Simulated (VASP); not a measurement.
# Li3Be2: single point with PBE

Crystal: Li3Be2.

```
Li Be
1.0
     0.00000    4.49672    4.49672
     4.49672    0.00000    4.49672
     4.49672    4.49672    0.00000
Li Be
6 4
Direct
  0.62500 0.62500 0.62500
  0.62500 0.62500 0.12500
  0.62500 0.12500 0.62500
  0.12500 0.62500 0.62500
  0.25000 0.25000 0.25000
  0.00000 0.00000 0.00000
  0.12500 0.12500 0.12500
  0.12500 0.12500 0.62500
  0.12500 0.62500 0.12500
  0.62500 0.12500 0.12500
```

The cell was generated, and may not be a known phase.

```json
{
 "Program": "VASP 6.6.1",
 "Task": "single point",
 "Functional": "PBE",
 "Potentials or basis": "VASP PAW PBE potentials, release 64 (Li_sv, Be)",
 "Cutoff": "520 eV",
 "k mesh": "8 × 8 × 8",
 "Occupations": "gaussian, width 0.1 eV",
 "Spin": "no spin polarisation"
}
```

The band gap on the k mesh is zero (bands 13 and 14 overlap by 1.94 eV).

Levels at points of the mesh, in eV from the Fermi level:
| k point | band 10 | band 11 | band 12 | band 13 | band 14 | band 15 | band 16 | band 17 |
| --- | --- | --- | --- | --- | --- | --- | --- | --- |
| (0.00, 0.00, 0.00) | -1.50 | -1.37 | -1.37 | -1.37 | -0.83 | 0.21 | 0.21 | 1.08 |
| (0.50, 0.00, 0.00) | -2.13 | -1.10 | -0.93 | -0.93 | 0.31 | 1.59 | 1.67 | 1.71 |
| (0.50, 0.50, 0.00) | -2.74 | -1.52 | -1.52 | 1.11 | 1.11 | 1.50 | 1.50 | 1.90 |

Run time: 66 s on 1 thread of AMD EPYC 9R45 96-Core Processor (Zen 5), on a shared host, peak memory 0.32 GiB.
